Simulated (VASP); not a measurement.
Write the native input for VASP 6.6.1 that does the following.

| Property | Result |
| --- | --- |
| Task | single point |
| Functional | LDA |
| Potentials or basis | VASP PAW LDA potentials, release 64 (Ag, Pt) |
| Cutoff | 500 eV |
| k mesh | 5 × 5 × 5 |
| Occupations | methfessel-paxton, width 0.1 eV |
| Spin | no spin polarisation |
| Dipole correction | no |
| Further INCAR settings | ALGO = Normal; EDIFF = 1e-06; NBANDS = 28 |

The structure of AgPt3 lies in POSCAR:

```
AgPt3
1.0
    3.9251066942      0.0000000000      0.0000000000
    0.0000000000      3.9251066942      0.0000000000
    0.0000000000      0.0000000000      3.9251066942
Ag Pt
1 3
Direct
    0.0000000000      0.0000000000      0.0000000000
    0.0000000000      0.5000000000      0.5000000000
    0.5000000000      0.0000000000      0.5000000000
    0.5000000000      0.5000000000      0.0000000000
```

The input as run:

INCAR

```
PREC     = Accurate       # precision mode
ENCUT    = 500            # plane-wave cutoff, eV
EDIFF    = 1E-6           # SCF threshold, eV
ISMEAR   = 1              # smearing method
SIGMA    = 0.1            # smearing width, eV
LREAL    = F              # projectors in reciprocal space
LASPH    = T              # aspherical terms in the spheres
NELM     = 120            # most SCF steps
ALGO     = Normal         # electronic algorithm
ISIF     = 2              # what is computed and relaxed
LWAVE    = F              # write WAVECAR
LCHARG   = F              # write CHGCAR
NBANDS   = 28             # bands
GGA_COMPAT= F
```

KPOINTS

```
Automatic mesh
0
Gamma
  5 5 5
```

Potentials or basis: VASP PAW LDA potentials, release 64 (Ag, Pt).

The run is started by

```bash
$ cat potpaw_LDA.64/Ag/POTCAR potpaw_LDA.64/Pt/POTCAR > POTCAR
$ mpirun -np 1 vasp_std > vasp.out
```

Results of the run:

- Pressure: -1.5 GPa
- Band gap on the k mesh: zero (an odd number of electrons rules out a gap without spin polarisation)

Caveat: spin-orbit coupling is left out, which moves the levels of the heavy elements.

Run time: 16 s on 1 thread of Intel Xeon 8481C (shared host), peak memory 0.15 GiB.
